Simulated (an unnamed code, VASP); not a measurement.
**W: VASP beside the unnamed code**

The input INCAR:

```
SYSTEM = W
PREC     = Accurate       ! precision mode
ENCUT    = 520            ! plane-wave cutoff, eV
EDIFF    = 1E-6           ! SCF threshold, eV
ISMEAR   = 0              ! smearing method
SIGMA    = 0.15           ! smearing width, eV
LREAL    = .False.        ! projectors in reciprocal space
LASPH    = .True.         ! aspherical terms in the spheres
NELM     = 60             ! most SCF steps
ALGO     = Fast           ! electronic algorithm
ISIF     = 2              ! what is computed and relaxed
LWAVE    = .False.        ! write WAVECAR
LCHARG   = .False.        ! write CHGCAR
GGA      = CA             ! functional
NBANDS   = 21             ! bands
```

The input KPOINTS:

```
regular mesh
0
Gamma
  16 16 12
  0 0 0
```

The input POSCAR:

```
W
1.0
    0.0000000000     -1.9862702900     -1.9862702900
    0.0000000000      1.9862702900     -1.9862702900
    3.9725405800      0.0000000000      0.0000000000
W
2
Direct
    0.5305094429      0.4694905571      0.4863059926
   -0.0305094429      0.0305094429      0.0136940074
```

Input for the unnamed code:

```yaml
crystal:
  lattice:
    - [0.0, -1.98627029, -1.98627029]
    - [0.0, 1.98627029, -1.98627029]
    - [3.97254058, 0.0, 0.0]
  atoms:
    - { symbol: W, position: [0.5305094429, 0.4694905571, 0.4863059926] }
    - { symbol: W, position: [-0.0305094429, 0.0305094429, 0.0136940074] }
basis:
  ecutwfc: 420
kpoints:
  mp_grid: { grid: [16, 16, 12] }
hamiltonian:
  xc: lda
scf:
  occupations: { method: gaussian, width: 0.15 }
output:
  forces: true
  stress: true
  eigenvalues: true
```

Change from the starting cell: mode 4 frozen in at -0.121 Å and mode 6 at -0.054 Å (largest displacements).

Alike in both runs: task single point; functional LDA; k mesh 16 × 16 × 12; occupations gaussian, width 0.15 eV; no spin polarisation.

|  | VASP | unnamed code |
| --- | --- | --- |
| version | VASP 6.6.1 | unnamed code |
| potentials or method | VASP PAW LDA potentials, release 64 (W_sv) | scalar-relativistic, plane waves, PAW |
| plane-wave cutoff (eV) | 520 | 420 |
| valence electrons in the cell | 28 | 28 |

The unnamed code gave:

```
gap on the k mesh at the Fermi level (eV)                     : none
pressure (GPa)                                                : 5.2
traceless stress, the component that is largest in VASP (GPa) : -4.17
rms of the force components (eV/Å)                            : 0.929
```

Q: Estimate VASP's values.

A: gap on the k mesh at the Fermi level (eV): none; pressure (GPa): 7.1; traceless stress, the component that is largest in VASP (GPa): -4.02; rms of the force components (eV/Å): 0.962.

LDA's correlation is that of Perdew and Zunger in VASP and of Perdew and Wang (1992) in the unnamed code. Atom by atom the forces differ by 0.033 eV/Å (rms over components). A gap of «none» marks a metal or a gap that the smearing closes.

Neither program's run includes spin-orbit coupling.

Run times:

|  | VASP | unnamed code |
| --- | --- | --- |
| wall time | not given | 5.5 s |
| run on | 1 core | 2 threads |
| processor | Intel Xeon Platinum 8259CL (Skylake/Cascade Lake) | Intel Xeon 6975P-C (Granite Rapids) |
| launch command | `mpirun -np 1 vasp_std > vasp.out` | `dft run input.yaml --threads 2 --pin off --max-ram 4096MiB --backend cpu --events-out ev --progress --plain --runs-dir out` |

Each time is that of a single run on a shared host, so it is rough. A run may also have computed things that aren't shown. The unnamed code was a development build. These times show the scale of the cost.
